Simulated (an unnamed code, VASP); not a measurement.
**Two plane-wave programs on BiB2Sb**

Contents of INCAR:

```
SYSTEM = BiB2Sb
PREC = Accurate ; ENCUT = 520
EDIFF = 1E-6 ; ISMEAR = 0
SIGMA = 0.01 ; LREAL = .FALSE.
LASPH = .TRUE. ; NELM = 100
ALGO = Normal ; ISIF = 2
LWAVE = .FALSE. ; LCHARG = .TRUE.
GGA = PE ; LELF = .TRUE.
LVHAR = .TRUE. ; NBANDS = 21
```

Contents of KPOINTS:

```
Automatic mesh
0
G
  6 6 4
  0 0 0
```

Contents of POSCAR:

```
BiB2Sb
1.0
    3.7743794326      0.0000000000      0.0000000000
    0.0000000000      3.7743794326      0.0000000000
    0.0000000000      0.0000000000      5.3359502094
Sb B Bi
1 2 1
Direct
    0.0000000000      0.0000000000      0.0000000000
    0.0000000000      0.5000000000      0.7619823684
    0.5000000000      0.0000000000      0.2380176316
    0.5000000000      0.5000000000      0.5000000000
```

Input for the unnamed code:

```yaml
crystal:
  lattice:
    - [3.7743794326, 0.0, 0.0]
    - [0.0, 3.7743794326, 0.0]
    - [0.0, 0.0, 5.3359502094]
  atoms:
    - { symbol: Sb, position: [0.0, 0.0, 0.0] }
    - { symbol: B, position: [0.0, 0.5, 0.7619823684] }
    - { symbol: Bi, position: [0.5, 0.5, 0.5] }
    - { symbol: B, position: [0.5, 0.0, 0.2380176316] }
kpoints:
  mp_grid: { grid: [6, 6, 4] }
hamiltonian:
  xc: pbe
scf:
  occupations: { method: fixed }
  n_extra_bands: 5
output:
  forces: true
  stress: true
  eigenvalues: true
```

Alike in both runs: task single point; functional PBE; k mesh 6 × 6 × 4; no spin polarisation.

|  | VASP | unnamed code |
| --- | --- | --- |
| version | VASP 6.6.1 | unnamed code |
| potentials or method | VASP PAW PBE potentials, release 64 (Sb, B, Bi_d) | plane waves, PAW |
| plane-wave cutoff (eV) | 520 | 420 |
| occupations | gaussian, width 0.01 eV | fixed |
| valence electrons in the cell | 26 | 36 |

The unnamed code gave:

* gap on the k mesh at the Fermi level (eV): 0.63
* pressure (GPa): 2.8
* rms of the force components (eV/Å): 0.001

Q: Estimate VASP's values.

A: gap on the k mesh at the Fermi level (eV): 0.63; pressure (GPa): 3.0; rms of the force components (eV/Å): 0.021.

VASP's potentials hold 26 valence electrons a cell and the unnamed code's 36, so a difference there can come from the potentials and not from the codes.

Neither program's run includes spin-orbit coupling.

Time and hardware:

|  | unnamed code | VASP |
| --- | --- | --- |
| wall time | 2.7 s | not given |
| run on | 2 threads | 1 core |
| processor | Arm Neoverse V1 | AMD EPYC 7R13 (Zen 3) |
| launch command | `dft run input.yaml --threads 2 --pin off --max-ram 2764MiB --backend cpu --events-out ev --progress --plain --runs-dir out` | `mpirun -np 1 vasp_std > vasp.out` |

Each run was timed once on a shared host, so it is rough. A run may also have computed things that aren't shown. The unnamed code was a development build.
